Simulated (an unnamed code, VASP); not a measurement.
LaAl2SiRu2 in VASP and in the unnamed code

Contents of INCAR:

```
SYSTEM = LaAl2SiRu2
  ALGO = Normal
  EDIFF = 1E-7
  EDIFFG = -0.01
  ENCUT = 600
  GGA = PS
  IBRION = 2
  ISIF = 3
  ISMEAR = -1
  LASPH = .TRUE.
  LCHARG = .FALSE.
  LREAL = .FALSE.
  LWAVE = .FALSE.
  NELM = 60
  NSW = 60
  PREC = Accurate
  SIGMA = 0.0104
```

KPOINTS

```
k-points
0
G
  4 4 3
  0 0 0
```

The input POSCAR:

```
LaAl2SiRu2
1.0
    4.4096210000      0.0000000000      0.0000000000
    0.0000000000      4.4096210000      0.0000000000
    0.0000000000      0.0000000000      5.9290320000
La Si Al Ru
1 1 2 2
Direct
    0.0000000000      0.0000000000      0.5000000000
    0.0000000000      0.0000000000      0.0000000000
    0.5000000000      0.5000000000      0.2537000000
    0.5000000000      0.5000000000      0.7463000000
    0.0000000000      0.5000000000      0.0000000000
    0.5000000000      0.0000000000      0.0000000000
```

Input for the unnamed code:

```yaml
crystal:
  lattice:
    - [4.409621, 0.0, 0.0]
    - [0.0, 4.409621, 0.0]
    - [0.0, 0.0, 5.929032]
  atoms:
    - { symbol: La, position: [0.0, 0.0, 0.5] }
    - { symbol: Si, position: [0.0, 0.0, 0.0] }
    - { symbol: Al, position: [0.5, 0.5, 0.2537] }
    - { symbol: Al, position: [0.5, 0.5, 0.7463] }
    - { symbol: Ru, position: [0.0, 0.5, 0.0] }
    - { symbol: Ru, position: [0.5, 0.0, 0.0] }
  symmetry: { tolerance: 0.0003 }
kpoints:
  mp_grid: { grid: [4, 4, 3], shift: [0, 0, 0] }
magnetization:
  spin_polarized: false
scf:
  occupations: { method: fermi_dirac, width: 0.0104 }
hamiltonian:
  pseudopotentials: { kind: paw }
  xc: pbesol
basis:
  ecutwfc: 420
output:
  forces: true
  stress: true
  eigenvalues: true
relax:
  max_steps: 40
  cell: {}
```

Alike in both runs: task relaxation of cell and atoms; functional PBEsol; k mesh 4 × 4 × 3; occupations fermi-dirac, width 0.0104 eV; no spin polarisation.

|  | VASP | unnamed code |
| --- | --- | --- |
| version | VASP 6.6.1 | unnamed code |
| potentials or method | VASP PAW PBE potentials, release 64 (La, Si, Al, Ru_pv) | PAW plane waves |
| plane-wave cutoff (eV) | 600 | 420 |
| valence electrons in the cell | 49 | 53 |

```tsv
	VASP	unnamed code	unnamed code less VASP
gap on the k mesh at the Fermi level, each at its own relaxed structure (eV)	none	none	-
relaxed volume (Å³/atom)	18.76	18.75	-0.008
relaxed length of the cell vector where the two differ most in proportion (Å)	4.397	4.395	-0.0017
```

VASP's potentials were made for PBE, not for PBEsol. A gap of «none» marks a metal or a gap that the smearing closes. VASP's potentials hold 49 valence electrons a cell and the unnamed code's 53, so a difference there can come from the potentials and not from the codes.

Neither program's run includes spin-orbit coupling.

Time and hardware:

|  | VASP | unnamed code |
| --- | --- | --- |
| wall time | not given | 12 s |
| run on | 1 core | 1 thread |
| processor | Intel Xeon 8259CL | Intel Xeon Platinum 8488C (Sapphire Rapids) |
| launch command | `mpirun -np 1 vasp_std > vasp.out` | `dft run input.yaml --threads 1 --pin off --max-ram 2560MiB --backend cpu --events-out ev --progress --plain --runs-dir out` |

Each time is that of a single run on a host shared with other jobs, which can slow it. The unnamed code's time covers its whole relaxation, of 5 steps. The unnamed code was a development build. These times show the scale of the cost.
